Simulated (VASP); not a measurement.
# TiSi (zincblende type) (F-43m) in VASP: further runs

Runs on TiSi (zincblende type). Level: PBE. Tasks: electric field gradients.

Program: VASP 6.6.1. These are calculated values, not measurements. Logs are shortened: lines on timing, memory, paths and dates and some standing lists are left out, and cuts for length are marked.

**1. The cell of the first run**

The structure is cubic, space group F-43m (No. 216). Conventional cell: a = 5.839 Å, b = 5.839 Å, c = 5.839 Å, α = 90.00°, β = 90.00°, γ = 90.00°. Ti (site symmetry -43m) has 4 Si at 2.53 Å within 3.3 Å. Si (site symmetry -43m) has 4 Ti at 2.53 Å within 3.3 Å.

**2. Electric field gradients, PBE (24.88 Å³/atom)**

Contents of INCAR:

```
ALGO = Normal
EDIFF = 1E-8
ENCUT = 400
GGA = PE
GGA_COMPAT = F
ISIF = 2
ISMEAR = -1
LASPH = T
LCHARG = F
LEFG = T
LREAL = F
LWAVE = F
NBANDS = 15
NELM = 120
PREC = Accurate
SIGMA = 0.05
```

Contents of KPOINTS:

```
k-points
0
Gamma
  12 12 12
```

Contents of POSCAR:

```
TiSi
1.0
    0.0000000000      2.9193455293      2.9193455293
    2.9193455293      0.0000000000      2.9193455293
    2.9193455293      2.9193455293      0.0000000000
Ti Si
1 1
Direct
    0.0000000000      0.0000000000      0.0000000000
    0.2500000000      0.2500000000      0.2500000000
```

Potentials or basis: VASP PAW PBE potentials, release 64 (Ti_sv, Si).

Run with:

```sh
$ cat potpaw_PBE.64/Ti_sv/POTCAR potpaw_PBE.64/Si/POTCAR > POTCAR
$ mpirun -np 1 vasp_std > vasp.out
```

OUTCAR:

```text
EDIFF = 1E-8
   ENCUT = 400
   GGA = PE
   ISIF = 2
   ISMEAR = -1
   LASPH = T
   LREAL = F
   NELM = 120
   PREC = Accurate

 ion  position               nearest neighbor table
   1  0.000  0.000  0.000-   2 2.53   2 2.53   2 2.53   2 2.53
   2  0.250  0.250  0.250-   1 2.53   1 2.53   1 2.53   1 2.53

  LATTYP: Found a face centered cubic cell.
 ALAT       =     5.8386910586

  Lattice vectors:

 A1 = (   0.0000000000,   2.9193455293,   2.9193455293)
 A2 = (   2.9193455293,   0.0000000000,   2.9193455293)
 A3 = (   2.9193455293,   2.9193455293,   0.0000000000)

Analysis of symmetry for initial positions (statically):
=====================================================================
 Subroutine PRICEL returns:
 Original cell was already a primitive cell.

 Routine SETGRP: Setting up the symmetry group for a
 face centered cubic supercell.

 Subroutine GETGRP returns: Found 24 space group operations
 (whereof 24 operations were pure point group operations)
 out of a pool of 48 trial point group operations.

The static configuration has the point symmetry T_d .

Analysis of symmetry for dynamics (positions and initial velocities):
=====================================================================
 Subroutine PRICEL returns:
 Original cell was already a primitive cell.

 Routine SETGRP: Setting up the symmetry group for a
 face centered cubic supercell.

 Subroutine GETGRP returns: Found 24 space group operations
 (whereof 24 operations were pure point group operations)
 out of a pool of 48 trial point group operations.

The dynamic configuration has the point symmetry T_d .

 Subroutine INISYM returns: Found 24 space group operations
 (whereof 24 operations are pure point group operations),
 and found     1 'primitive' translations

----------------------------------------------------------------------------------------

                                     Primitive cell

  volume of cell :      49.7607

  direct lattice vectors                    reciprocal lattice vectors
     0.000000000  2.919345529  2.919345529    -0.171271264  0.171271264  0.171271264
     2.919345529  0.000000000  2.919345529     0.171271264 -0.171271264  0.171271264
[... 135 lines left out ...]
 cond. band min:       3.9157540061   @ k =   0.5000   0.5000   0.0000
 fundamental gap:      0.2005032940
 Fermi energy:         3.8009133830

 k-point     1 :       0.0000    0.0000    0.0000
  band No.  band energies     occupation
      1     -53.2185      2.00000
      2     -29.4682      2.00000
      3     -29.4682      2.00000
      4     -29.4682      2.00000
      5      -4.0421      2.00000
      6       2.8199      2.00000
      7       2.8199      2.00000
      8       2.8199      2.00000
      9       4.7984      0.00000
     10       4.7984      0.00000
     11       9.2442      0.00000
     12       9.7132      0.00000
     13       9.7133      0.00000
     14       9.7133      0.00000
[... 401 lines left out ...]
      2     -29.4848      2.00000
      3     -29.4742      2.00000
      4     -29.4717      2.00000
      5      -2.4952      2.00000
      6       1.5236      2.00000
      7       2.7776      2.00000
      8       3.2156      1.99998
      9       4.7777      0.00000
     10       4.8892      0.00000
     11       5.2741      0.00000
     12       6.8901      0.00000
     13       7.5477      0.00000
     14      10.3329      0.00000
     15      12.1365      0.00000

 [... further k-points ...]

------------------------ aborting loop because EDIFF is reached ----------------------------------------

  FORCE on cell =-STRESS in cart. coord.  units (eV):
  Direction    XX          YY          ZZ          XY          YZ          ZX
  --------------------------------------------------------------------------------------
  -------------------------------------------------------------------------------------
  Total       -0.5042795     -0.5042795     -0.5042795     -0.0000000      0.0000000      0.0000000
  in kB      -16.2366105    -16.2366105    -16.2366105     -0.0000000      0.0000000      0.0000000
  external PRESSURE =     -16.2366105 kB  Pullay stress =       0.0000000 kB

 VOLUME and BASIS-vectors are now :
 -----------------------------------------------------------------------------
  energy-cutoff  :      400.00
  volume of cell :       49.76
      direct lattice vectors                 reciprocal lattice vectors
     0.000000000  2.919345529  2.919345529    -0.171271264  0.171271264  0.171271264
     2.919345529  0.000000000  2.919345529     0.171271264 -0.171271264  0.171271264
     2.919345529  2.919345529  0.000000000     0.171271264  0.171271264 -0.171271264

 POSITION                                       TOTAL-FORCE (eV/Angst)
 -----------------------------------------------------------------------------------
      0.00000      0.00000      0.00000        -0.000000     -0.000000     -0.000000
      1.45967      1.45967      1.45967         0.000000      0.000000      0.000000
 -----------------------------------------------------------------------------------
    total drift:                                0.000000      0.000000      0.000000

  FREE ENERGIE OF THE ION-ELECTRON SYSTEM (eV)
  ---------------------------------------------------
  free  energy   TOTEN  =       -12.0484533639 eV

  energy  without entropy=      -12.0450706538  energy(sigma->0) =      -12.04676201

 Electric field gradients (V/A^2)
---------------------------------------------------------------------
 ion       V_xx      V_yy      V_zz      V_xy      V_xz      V_yz
---------------------------------------------------------------------
   1      -0.000     0.000    -0.000    -0.000    -0.000    -0.000
   2       0.000     0.000     0.000     0.000     0.000     0.000
---------------------------------------------------------------------

 Electric field gradients after diagonalization (V/A^2)
 (convention: |V_zz| > |V_xx| > |V_yy|)
----------------------------------------------------------------------
 ion       V_xx      V_yy      V_zz     asymmetry (V_yy - V_xx)/ V_zz
----------------------------------------------------------------------
   1       0.000     0.000    -0.001       0.000
   2      -0.000    -0.000     0.000       0.000
----------------------------------------------------------------------

           NMR quadrupolar parameters

 Cq : quadrupolar parameter    Cq=e*Q*V_zz/h
 eta: asymmetry parameters     (V_yy - V_xx)/ V_zz
 Q  : nuclear electric quadrupole moment in mb (millibarn)
----------------------------------------------------------------------
 ion       Cq(MHz)       eta       Q (mb)
----------------------------------------------------------------------
   1      -0.000       0.000       1.000
   2       0.000       0.000       1.000
----------------------------------------------------------------------
```

stdout:

```text
POSCAR found type information on POSCAR TiSi
 POSCAR found :  2 types and       2 ions
 scaLAPACK will be used
 LDA part: xc-table for (Slater+PW92), standard interpolation
 POSCAR, INCAR and KPOINTS ok, starting setup
 FFT: planning ... GRIDC
 FFT: planning ... GRID_SOFT
 FFT: planning ... GRID
 WAVECAR not read
 entering main loop
ion   1

ion   2
```

It took 42 s on 1 thread of Intel Xeon (Emerald Rapids), shared host; peak memory 0.17 GiB.

Results:

```yaml
Free_energy: -12.0485 eV
Pressure: -1.6 GPa
Band_gap_on_the_k_mesh: 0.20 eV
Largest_electric_field_gradient_by_atom: under 0.05 V/Å² on every atom
```

A k mesh can miss the band edges.

**3. Electric field gradients, PBE (23.67 Å³/atom)**

This run uses another cell than the first one, of 23.67 Å³/atom.

Contents of INCAR:

```
SYSTEM = TiSi
PREC = Accurate ; ENCUT = 400
EDIFF = 1E-8 ; ISMEAR = -1
SIGMA = 0.05 ; LREAL = .FALSE.
LASPH = .TRUE. ; NELM = 120
ALGO = Normal ; ISIF = 2
LWAVE = .FALSE. ; LCHARG = .FALSE.
GGA = PE ; LEFG = .TRUE.
NBANDS = 15 ; GGA_COMPAT = .FALSE.
```

Contents of KPOINTS:

```
regular mesh
0
G
  12 12 12
  0 0 0
```

Contents of POSCAR:

```
TiSi
1.0
    0.0000000000      2.8710830191      2.8710830191
    2.8710830191      0.0000000000      2.8710830191
    2.8710830191      2.8710830191      0.0000000000
Ti Si
1 1
Direct
    0.0000000000      0.0000000000      0.0000000000
    0.2500000000      0.2500000000      0.2500000000
```

Potentials or basis: VASP PAW PBE potentials, release 64 (Ti_sv, Si).

Run with:

```sh
$ cat potpaw_PBE.64/Ti_sv/POTCAR potpaw_PBE.64/Si/POTCAR > POTCAR
$ mpirun -np 1 vasp_std > vasp.out
```

OUTCAR:

```text
SYSTEM = TiSi
   PREC = Accurate
   ENCUT = 400
   EDIFF = 1E-8
   ISMEAR = -1
   LREAL = .FALSE.
   LASPH = .TRUE.
   NELM = 120
   ISIF = 2
   GGA = PE

 ion  position               nearest neighbor table
   1  0.000  0.000  0.000-   2 2.49   2 2.49   2 2.49   2 2.49
   2  0.250  0.250  0.250-   1 2.49   1 2.49   1 2.49   1 2.49

  LATTYP: Found a face centered cubic cell.
 ALAT       =     5.7421660382

  Lattice vectors:

 A1 = (   0.0000000000,   2.8710830191,   2.8710830191)
 A2 = (   2.8710830191,   0.0000000000,   2.8710830191)
 A3 = (   2.8710830191,   2.8710830191,   0.0000000000)

Analysis of symmetry for initial positions (statically):
=====================================================================
 Subroutine PRICEL returns:
 Original cell was already a primitive cell.

 Routine SETGRP: Setting up the symmetry group for a
 face centered cubic supercell.

 Subroutine GETGRP returns: Found 24 space group operations
 (whereof 24 operations were pure point group operations)
 out of a pool of 48 trial point group operations.

The static configuration has the point symmetry T_d .

Analysis of symmetry for dynamics (positions and initial velocities):
=====================================================================
 Subroutine PRICEL returns:
 Original cell was already a primitive cell.

 Routine SETGRP: Setting up the symmetry group for a
 face centered cubic supercell.

 Subroutine GETGRP returns: Found 24 space group operations
 (whereof 24 operations were pure point group operations)
 out of a pool of 48 trial point group operations.

The dynamic configuration has the point symmetry T_d .

[... 574 lines left out ...]
      7       3.0992      2.00000
      8       3.5638      1.99999
      9       5.2056      0.00000
     10       5.3130      0.00000
     11       5.7338      0.00000
     12       7.4484      0.00000
     13       8.1234      0.00000
     14      10.8969      0.00000
     15      12.8490      0.00000

 [... further k-points ...]

------------------------ aborting loop because EDIFF is reached ----------------------------------------

  FORCE on cell =-STRESS in cart. coord.  units (eV):
  Direction    XX          YY          ZZ          XY          YZ          ZX
  --------------------------------------------------------------------------------------
  -------------------------------------------------------------------------------------
  Total        0.4292192      0.4292192      0.4292192      0.0000000     -0.0000000      0.0000000
  in kB       14.5285568     14.5285568     14.5285568      0.0000000     -0.0000000      0.0000000
  external PRESSURE =      14.5285568 kB  Pullay stress =       0.0000000 kB

 VOLUME and BASIS-vectors are now :
 -----------------------------------------------------------------------------
  energy-cutoff  :      400.00
  volume of cell :       47.33
      direct lattice vectors                 reciprocal lattice vectors
     0.000000000  2.871083019  2.871083019    -0.174150311  0.174150311  0.174150311
     2.871083019  0.000000000  2.871083019     0.174150311 -0.174150311  0.174150311
     2.871083019  2.871083019  0.000000000     0.174150311  0.174150311 -0.174150311

 POSITION                                       TOTAL-FORCE (eV/Angst)
 -----------------------------------------------------------------------------------
      0.00000      0.00000      0.00000         0.000000      0.000000     -0.000000
      1.43554      1.43554      1.43554        -0.000000     -0.000000      0.000000
 -----------------------------------------------------------------------------------
    total drift:                                0.000000      0.000000     -0.000000

  FREE ENERGIE OF THE ION-ELECTRON SYSTEM (eV)
  ---------------------------------------------------
  free  energy   TOTEN  =       -12.0467051748 eV

  energy  without entropy=      -12.0423718419  energy(sigma->0) =      -12.04453851

 Electric field gradients (V/A^2)
---------------------------------------------------------------------
 ion       V_xx      V_yy      V_zz      V_xy      V_xz      V_yz
---------------------------------------------------------------------
   1       0.000    -0.000    -0.000     0.001     0.001     0.001
   2      -0.000     0.000    -0.000     0.000     0.000     0.000
---------------------------------------------------------------------

 Electric field gradients after diagonalization (V/A^2)
 (convention: |V_zz| > |V_xx| > |V_yy|)
----------------------------------------------------------------------
 ion       V_xx      V_yy      V_zz     asymmetry (V_yy - V_xx)/ V_zz
----------------------------------------------------------------------
   1      -0.001    -0.001     0.002       0.000
   2      -0.000    -0.000     0.000       0.000
----------------------------------------------------------------------

           NMR quadrupolar parameters

 Cq : quadrupolar parameter    Cq=e*Q*V_zz/h
 eta: asymmetry parameters     (V_yy - V_xx)/ V_zz
 Q  : nuclear electric quadrupole moment in mb (millibarn)
----------------------------------------------------------------------
 ion       Cq(MHz)       eta       Q (mb)
----------------------------------------------------------------------
   1       0.000       0.000       1.000
   2       0.000       0.000       1.000
----------------------------------------------------------------------
```

stdout:

```text
POSCAR found type information on POSCAR TiSi
 POSCAR found :  2 types and       2 ions
 scaLAPACK will be used
 LDA part: xc-table for (Slater+PW92), standard interpolation
 POSCAR, INCAR and KPOINTS ok, starting setup
 FFT: planning ... GRIDC
 FFT: planning ... GRID_SOFT
 FFT: planning ... GRID
 WAVECAR not read
 entering main loop
ion   1

ion   2
```

Wall time 43 s (1 thread of Intel Xeon 8481C, shared host); peak memory 0.18 GiB.

Results:

| Quantity | Value |
| --- | --- |
| Free energy | -12.0467 eV |
| Pressure | 1.5 GPa |
| Band gap on the k mesh | 0.12 eV |
| Largest electric field gradient by atom | under 0.05 V/Å² on every atom |

Levels at points of the mesh, in eV from the valence-band top:
| k point | band 6 | band 7 | band 8 | band 9 | band 10 | band 11 |
| --- | --- | --- | --- | --- | --- | --- |
| (0.00, 0.00, 0.00) | -0.97 | -0.97 | -0.97 | 1.10 | 1.10 | 5.80 |
| (0.50, 0.00, 0.00) | -2.57 | -0.70 | -0.70 | 1.33 | 1.33 | 1.52 |
| (0.50, 0.50, 0.00) | -2.64 | 0.00 | 0.00 | 0.12 | 1.65 | 1.71 |
